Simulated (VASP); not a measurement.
CoO: single point with PBE+U

CoO:

```
CELL_PARAMETERS angstrom
0.00000 2.18440 2.18440
2.18440 0.00000 2.18440
2.18440 2.18440 0.00000
ATOMIC_POSITIONS crystal
Co 0.00000 0.00000 0.00000
O 0.25000 0.25000 0.25000
```

```
Program                : VASP 6.6.1
Task                   : single point
Functional             : PBE
Potentials or basis    : VASP PAW PBE potentials, release 64 (Co, O)
Cutoff                 : 520 eV
k mesh                 : 14 × 14 × 14
Occupations            : gaussian, width 0.02 eV
Spin                   : no spin polarisation
Hubbard terms          : Co d U = 3.32 eV
Dipole correction      : no
Further INCAR settings : ALGO = Normal; EDIFF = 1e-07; NBANDS = 14
```

| Quantity | Value |
| --- | --- |
| Pressure | -3.8 GPa |
| Band gap on the k mesh | zero (an odd number of electrons rules out a gap without spin polarisation) |

Levels at points of the mesh, in eV from the Fermi level:
| k point | band 5 | band 6 | band 7 | band 8 | band 9 | band 10 |
| --- | --- | --- | --- | --- | --- | --- |
| (0.00, 0.00, 0.00) | -2.28 | -2.28 | 0.57 | 1.51 | 1.51 | 1.51 |
| (0.50, 0.00, 0.00) | -1.98 | -1.98 | -1.19 | 0.51 | 0.51 | 6.42 |
| (0.50, 0.50, 0.00) | -2.17 | -1.88 | -1.46 | -0.44 | -0.44 | 6.05 |

Eigenvalues of the final occupation matrices:
```tsv
site	spin	trace	eigenvalues
site 1 d	1	3.75	0.64 0.64 0.64 0.92 0.92
site 1 d	2	3.75	0.64 0.64 0.64 0.92 0.92
```

Wall time 22 s on 1 thread of AMD EPYC 9R45 96-Core Processor (Zen 5) (shared host), peak memory 0.13 GiB.

Caveat: the cell stands under tension; an odd number of electrons without spin polarisation forces a metal; a magnetic or distorted state may lie lower; the run has no spin polarisation; U without spin polarisation on a metal has little footing. Spin polarisation is off, so any magnetic state and its effect on volume and gap are missing.
